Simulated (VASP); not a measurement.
# TiN (Fm-3m) in VASP: single point with r2SCAN+rVV10

Aim: the single point of TiN with r2SCAN+rVV10.

All numbers are computed with VASP 6.6.1; they aren't measurements. Logs are shortened: lines on timing, memory, paths and dates and some standing lists are left out, and cuts for length are marked.

### Step 1. The cell of the first run

It takes space group Fm-3m (No. 225, cubic). Conventional cell: a = 4.226 Å, b = 4.226 Å, c = 4.226 Å, α = 90.00°, β = 90.00°, γ = 90.00°. Within 2.8 Å of Ti (site symmetry m-3m) lie 6 N at 2.11 Å. Within 2.8 Å of N (site symmetry m-3m) lie 6 Ti at 2.11 Å.

### Step 2. Single point, r2SCAN+rVV10

POSCAR reads:

```
TiN
1.0
    0.0000000000      2.1127902462      2.1127902462
    2.1127902462      0.0000000000      2.1127902462
    2.1127902462      2.1127902462      0.0000000000
Ti N
1 1
Direct
    0.0000000000      0.0000000000      0.0000000000
    0.5000000000      0.5000000000      0.5000000000
```

INCAR.step1 reads:

```
SYSTEM = TiN
PREC = Accurate
ENCUT = 660
ISMEAR = 0
SIGMA = 0.1
LREAL = .FALSE.
LASPH = .TRUE.
NELM = 120
NBANDS = 16
GGA = PE
ALGO = Normal
EDIFF = 1E-5
LWAVE = .TRUE.
LCHARG = .FALSE.
GGA_COMPAT = .FALSE.
```

INCAR.step2 reads:

```
SYSTEM = TiN
PREC = Accurate
ENCUT = 660
EDIFF = 1E-6
ISMEAR = 0
SIGMA = 0.1
LREAL = .FALSE.
LASPH = .TRUE.
NELM = 120
ALGO = Normal
ISIF = 2
LWAVE = .FALSE.
LCHARG = .FALSE.
METAGGA = R2SCAN
LMIXTAU = .TRUE.
LUSE_VDW = .TRUE.
IVDW_NL = 2
BPARAM = 11.95
CPARAM = 0.0093
NBANDS = 16
ISTART = 1
GGA_COMPAT = .FALSE.
```

KPOINTS reads:

```
regular mesh
0
G
  18 18 18
  0 0 0
```

Potentials or basis: VASP PAW PBE potentials, release 64 (Ti_sv, N).

Run with:

```bash
> cat potpaw_PBE.64/Ti_sv/POTCAR potpaw_PBE.64/N/POTCAR > POTCAR
> cp INCAR.step1 INCAR
> mpirun -np 1 vasp_std > vasp.out
> cp INCAR.step2 INCAR
> mpirun -np 1 vasp_std > vasp.out
```

OUTCAR:

```text
SYSTEM = TiN
   PREC = Accurate
   ENCUT = 660
   EDIFF = 1E-6
   ISMEAR = 0
   LREAL = .FALSE.
   LASPH = .TRUE.
   NELM = 120
   ISIF = 2
   METAGGA = R2SCAN
   IVDW_NL = 2
   BPARAM = 11.95
   ISTART = 1

 ion  position               nearest neighbor table
   1  0.000  0.000  0.000-   2 2.11   2 2.11   2 2.11   2 2.11   2 2.11   2 2.11
   2  0.500  0.500  0.500-   1 2.11   1 2.11   1 2.11   1 2.11   1 2.11   1 2.11

  LATTYP: Found a face centered cubic cell.
 ALAT       =     4.2255804924

  Lattice vectors:

 A1 = (   0.0000000000,   2.1127902462,   2.1127902462)
 A2 = (   2.1127902462,   0.0000000000,   2.1127902462)
 A3 = (   2.1127902462,   2.1127902462,   0.0000000000)

Analysis of symmetry for initial positions (statically):
=====================================================================
 Subroutine PRICEL returns:
 Original cell was already a primitive cell.

 Routine SETGRP: Setting up the symmetry group for a
 face centered cubic supercell.

 Subroutine GETGRP returns: Found 48 space group operations
 (whereof 48 operations were pure point group operations)
 out of a pool of 48 trial point group operations.

The static configuration has the point symmetry O_h .

Analysis of symmetry for dynamics (positions and initial velocities):
=====================================================================
 Subroutine PRICEL returns:
 Original cell was already a primitive cell.

 Routine SETGRP: Setting up the symmetry group for a
 face centered cubic supercell.

 Subroutine GETGRP returns: Found 48 space group operations
 (whereof 48 operations were pure point group operations)
 out of a pool of 48 trial point group operations.

The dynamic configuration has the point symmetry O_h .

 Subroutine INISYM returns: Found 48 space group operations
 (whereof 48 operations are pure point group operations),
 and found     1 'primitive' translations

----------------------------------------------------------------------------------------

                                     Primitive cell

  volume of cell :      18.8625

  direct lattice vectors                    reciprocal lattice vectors
     0.000000000  2.112790246  2.112790246    -0.236653876  0.236653876  0.236653876
     2.112790246  0.000000000  2.112790246     0.236653876 -0.236653876  0.236653876
     2.112790246  2.112790246  0.000000000     0.236653876  0.236653876 -0.236653876

  length of vectors
     2.987936621  2.987936621  2.987936621     0.409896536  0.409896536  0.409896536

  position of ions in fractional coordinates (direct lattice)
     0.000000000  0.000000000  0.000000000
     0.500000000  0.500000000  0.500000000

  ion indices of the primitive-cell ions
   primitive index   ion index
                 1           1
                 2           2

----------------------------------------------------------------------------------------

 KPOINTS: regular mesh

Automatic generation of k-mesh.
 Grid dimensions read from file:
 generate k-points for:   18   18   18

 Generating k-lattice:

  Cartesian coordinates                     Fractional coordinates (reciprocal lattice)
    -0.013147438  0.013147438  0.013147438     0.055555556  0.000000000  0.000000000
     0.013147438 -0.013147438  0.013147438     0.000000000  0.055555556  0.000000000
     0.013147438  0.013147438 -0.013147438     0.000000000  0.000000000  0.055555556

  Length of vectors
     0.022772030  0.022772030  0.022772030

  Shift w.r.t. Gamma in fractional coordinates (k-lattice)
     0.000000000  0.000000000  0.000000000

 Subroutine IBZKPT returns following result:
 ===========================================

 Found    195 irreducible k-points:

 Following reciprocal coordinates:
            Coordinates               Weight
  0.000000  0.000000  0.000000      1.000000
  0.055556  0.000000  0.000000      8.000000
  0.111111  0.000000  0.000000      8.000000
  0.166667  0.000000  0.000000      8.000000
  0.222222  0.000000  0.000000      8.000000
  0.277778  0.000000  0.000000      8.000000
[... 16 lines left out ...]
 -0.277778  0.055556  0.000000     24.000000
 -0.222222  0.055556  0.000000     24.000000
 [... further k-points ...]
   k-points           NKPTS =    195   k-points in BZ     NKDIM =    195   number of bands    NBANDS=     16
   number of dos      NEDOS =    301   number of ions     NIONS =      2
   total plane-waves  NPLWV =  21952
   dimension x,y,z NGX =    28 NGY =   28 NGZ =   28
   dimension x,y,z NGXF=    56 NGYF=   56 NGZF=   56
   ions per type =               1   1
   NGX,Y,Z   is equivalent  to a cutoff of  15.58, 15.58, 15.58 a.u.
   NGXF,Y,Z  is equivalent  to a cutoff of  31.16, 31.16, 31.16 a.u.
 SYSTEM =  TiN
   PREC   = accura    normal or accurate (medium, high low for compatibility)
   ISTART =      1    job   : 0-new  1-cont  2-samecut
   ICHARG =      0    charge: 1-file 2-atom 10-const
   ISPIN  =      1    spin polarized calculation?
   LNONCOLLINEAR =      F non collinear calculations
   LSORBIT =      F    spin-orbit coupling
   LASPH  =      T    aspherical Exc in radial PAW
   ENCUT  =  660.0 eV  48.51 Ry    6.96 a.u.   6.26  6.26  6.26*2*pi/ulx,y,z
   NELM   =    120;   NELMIN=  2; NELMDL=  0     # of ELM steps
   EDIFF  = 0.1E-05   stopping-criterion for ELM
   LREAL  =      F    real-space projection
   EDIFFG = 0.1E-04   stopping-criterion for IOM
   NSW    =      0    number of steps for IOM
   IBRION =     -1    ionic relax: 0-MD 1-quasi-New 2-CG
   NFREE  =      0    steps in history (QN), initial steepest desc. (CG)
   ISIF   =      2    stress and relaxation
   ISYM   =      2    0-nonsym 1-usesym 2-fastsym
   POTIM  = 0.5000    time-step for ionic-motion
   TEBEG  =    0.0;   TEEND  =   0.0 temperature during run
   PSTRESS=    0.0 pullay stress
   NELECT =      17.0000    total number of electrons
   NUPDOWN=      -1.0000    fix difference up-down
   EMIN   =  10.00;   EMAX   =-10.00  energy-range for DOS
   EFERMI =   0.00;   METHOD = LEGACY
   ISMEAR =     0;   SIGMA  =   0.10  broadening in eV -4-tet -1-fermi 0-gaus
   EFERMI_NEDOS =   21; number of points for ismear=-14 and -15
   IALGO  =     38    algorithm
   IMIX   =      4    mixing-type and parameters
     AMIX     =   0.40;   BMIX     =  1.00
     AMIX_MAG =   1.60;   BMIX_MAG =  1.00
  volume/ion in A,a.u.               =       9.43        63.65
  Fermi-wavevector in a.u.,A,eV,Ry     =   1.581338  2.988296 34.023143  2.500630
  Thomas-Fermi vector in A             =   2.681429
   LORBIT       =      0    0 simple, 1 ext, 2 COOP (PROOUT), +10 PAW based schemes
   METAGGA = R2SCAN    functional components
   LHFCALC =     F    Hartree Fock is set to
   AEXX    =    0.0000 exact exchange contribution
   IVDW_NL    =     2    kernel type
   BPARAM     =11.9500
   IVDW    =     0    specifies the selected vdW correction
   LEPSILON=     F    determine dielectric tensor
   LRPA    =     F    only Hartree local field effects (RPA)
 non-spin polarized calculation
 Gauss-broadening in eV      SIGMA  =   0.10
  energy-cutoff  :      660.00
  volume of cell :       18.86
 maximum number of plane-waves:       745
 NGX is ok and might be reduce to    28

 number of electron      16.9999999 magnetization

 Free energy of the ion-electron system (eV)
  ---------------------------------------------------
  ext. energy  EPLUGINS =         0.00000000
  ---------------------------------------------------
  free energy    TOTEN  =       -25.69202580 eV

  energy without entropy =      -25.68793472  energy(sigma->0) =      -25.68998026

 E-fermi :  11.8035     XC(G=0): -13.9787

 val. band max:       11.7948776692   @ k =   0.1111   0.0556   0.0000
 cond. band min:      11.8140642185   @ k =   0.4444   0.2222   0.1111
 fundamental gap:      0.0191865493
 Fermi energy:        11.8034877061

 k-point     1 :       0.0000    0.0000    0.0000
  band No.  band energies     occupation
      1     -48.5302      2.00000
      2     -23.4619      2.00000
      3     -23.4619      2.00000
      4     -23.4619      2.00000
      5      -6.5341      2.00000
      6       9.4027      2.00000
[... 8 lines left out ...]
     15      25.6676      0.00000
     16      32.2350      0.00000

 k-point     2 :       0.0556    0.0000    0.0000
  band No.  band energies     occupation
      1     -48.5271      2.00000
      2     -23.4839      2.00000
      3     -23.4636      2.00000
      4     -23.4636      2.00000
      5      -6.4721      2.00000
      6       9.0468      2.00000
[... 8 lines left out ...]
     15      25.7092      0.00000
     16      32.1562      0.00000

 k-point     3 :       0.1111    0.0000    0.0000
  band No.  band energies     occupation
      1     -48.5182      2.00000
      2     -23.5468      2.00000
      3     -23.4685      2.00000
      4     -23.4685      2.00000
      5      -6.2909      2.00000
      6       8.2515      2.00000
[... 8 lines left out ...]
     15      25.7601      0.00000
     16      31.8844      0.00000

 k-point     4 :       0.1667    0.0000    0.0000
  band No.  band energies     occupation
      1     -48.5044      2.00000
      2     -23.6418      2.00000
      3     -23.4760      2.00000
      4     -23.4760      2.00000
      5      -6.0050      2.00000
      6       7.2936      2.00000
[... 8 lines left out ...]
     15      25.6723      0.00000
     16      31.3455      0.00000

 k-point     5 :       0.2222    0.0000    0.0000
  band No.  band energies     occupation
      1     -48.4875      2.00000
      2     -23.7566      2.00000
      3     -23.4852      2.00000
      4     -23.4852      2.00000
      5      -5.6375      2.00000
      6       6.3003      2.00000
[... 8 lines left out ...]
     15      25.4404      0.00000
     16      30.5289      0.00000

 k-point     6 :       0.2778    0.0000    0.0000
  band No.  band energies     occupation
      1     -48.4695      2.00000
      2     -23.8765      2.00000
      3     -23.4949      2.00000
      4     -23.4949      2.00000
      5      -5.2203      2.00000
      6       5.3490      2.00000
[... 8 lines left out ...]
     15      25.3068      0.00000
     16      29.5498      0.00000
[... 267 lines left out ...]
 k-point    21 :      -0.3889    0.0556    0.0000
  band No.  band energies     occupation
      1     -48.4335      2.00000
      2     -24.0920      2.00000
      3     -23.5334      2.00000
      4     -23.5103      2.00000
      5      -4.3210      2.00000
      6       3.6847      2.00000
[... 8 lines left out ...]
     15      25.9951      0.00000
     16      27.3386      0.00000

 k-point    22 :      -0.3333    0.0556    0.0000
  band No.  band energies     occupation
      1     -48.4458      2.00000
      2     -24.0147      2.00000
      3     -23.5294      2.00000
      4     -23.5005      2.00000
      5      -4.6575      2.00000
      6       4.2645      2.00000
[... 8 lines left out ...]
     15      25.5703      0.00000
     16      27.9538      0.00000

 k-point    23 :      -0.2778    0.0556    0.0000
  band No.  band energies     occupation
      1     -48.4618      2.00000
      2     -23.9129      2.00000
      3     -23.5218      2.00000
      4     -23.4898      2.00000
      5      -5.0598      2.00000
      6       5.0201      2.00000
[... 8 lines left out ...]
     15      25.3056      0.00000
     16      28.7390      0.00000

 k-point    24 :      -0.2222    0.0556    0.0000
  band No.  band energies     occupation
      1     -48.4795      2.00000
      2     -23.7980      2.00000
      3     -23.5117      2.00000
      4     -23.4795      2.00000
      5      -5.4721      2.00000
      6       5.8872      2.00000
[... 8 lines left out ...]
     15      25.3683      0.00000
     16      29.5798      0.00000

 [... further k-points ...]

------------------------ aborting loop because EDIFF is reached ----------------------------------------

  FORCE on cell =-STRESS in cart. coord.  units (eV):
  Direction    XX          YY          ZZ          XY          YZ          ZX
  --------------------------------------------------------------------------------------
  -------------------------------------------------------------------------------------
  Total        0.1776151      0.1776151      0.1776151      0.0000000     -0.0000000      0.0000000
  in kB       15.0866000     15.0866000     15.0866000      0.0000000     -0.0000000      0.0000000
  external PRESSURE =      15.0866000 kB  Pullay stress =       0.0000000 kB

 VOLUME and BASIS-vectors are now :
 -----------------------------------------------------------------------------
  energy-cutoff  :      660.00
  volume of cell :       18.86
      direct lattice vectors                 reciprocal lattice vectors
     0.000000000  2.112790246  2.112790246    -0.236653876  0.236653876  0.236653876
     2.112790246  0.000000000  2.112790246     0.236653876 -0.236653876  0.236653876
     2.112790246  2.112790246  0.000000000     0.236653876  0.236653876 -0.236653876

 POSITION                                       TOTAL-FORCE (eV/Angst)
 -----------------------------------------------------------------------------------
      0.00000      0.00000      0.00000        -0.000000      0.000000     -0.000000
      2.11279      2.11279      2.11279         0.000000     -0.000000      0.000000
 -----------------------------------------------------------------------------------
    total drift:                                0.000000      0.000000      0.000000

  FREE ENERGIE OF THE ION-ELECTRON SYSTEM (eV)
  ---------------------------------------------------
  free  energy   TOTEN  =       -25.6920257953 eV

  energy  without entropy=      -25.6879347209  energy(sigma->0) =      -25.68998026
```

Run time: 11 min. Hardware: 1 thread of Intel Xeon 8481C, shared host; peak memory 0.31 GiB.

What came out:

* Free energy: -25.6920 eV
* Pressure: 1.5 GPa
* Band gap on the k mesh: zero (an odd number of electrons rules out a gap without spin polarisation)

Caveat: the PAW data sets were made with another functional, which shifts forces and pressure a little; an odd number of electrons without spin polarisation forces a metal; a magnetic or distorted state may lie lower.
